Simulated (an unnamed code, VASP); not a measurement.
Two plane-wave programs on Al5BP6

```
CELL_PARAMETERS angstrom
6.30823 0.00000 0.00000
-3.15411 5.46308 0.00000
0.00000 0.00000 5.97800
ATOMIC_POSITIONS crystal
Al 0.66667 0.00000 0.00007
Al 0.33333 0.33333 0.00007
Al 0.00000 0.66667 0.00007
Al 0.66667 0.33333 0.50007
Al 0.33333 0.66667 0.50007
B 0.00000 0.00000 0.50007
P 0.66667 0.00000 0.37493
P 0.33333 0.33333 0.37493
P 0.00000 0.66667 0.37493
P 0.00000 0.00000 0.87493
P 0.66667 0.33333 0.87493
P 0.33333 0.66667 0.87493
```

Alike in both runs: task relaxation of cell and atoms; functional PBE; k mesh 3 × 3 × 4; occupations gaussian, width 0.1 eV; no spin polarisation.

```csv
,VASP,unnamed code
version,VASP 6.6.1,unnamed code
potentials or method,"VASP PAW PBE potentials, release 64 (Al, B, P)","scalar-relativistic, plane waves, PAW"
plane-wave cutoff (eV),600,420
valence electrons in the cell,48,48
```

```tsv
	VASP	unnamed code	unnamed code less VASP
gap on the k mesh at the Fermi level, each at its own relaxed structure (eV)	1.43	1.43	+0.003
relaxed volume (Å³/atom)	19.10	19.09	-0.005
relaxed length of the cell vector where the two differ most in proportion (Å)	6.198	6.196	-0.0023
```

Cost of the runs:

- unnamed code: 97 s of wall time on 1 thread of an Intel Xeon at 2.5 GHz (Skylake/Cascade Lake), started by `dft run input.yaml --threads 1 --pin off --max-ram 2560MiB --backend cpu --events-out ev --progress --plain --runs-dir out`.

Each run was timed once on a host shared with other jobs, which can slow it. The unnamed code's time covers its whole relaxation, of 6 steps. The unnamed code was a development build. These times show the scale of the cost.
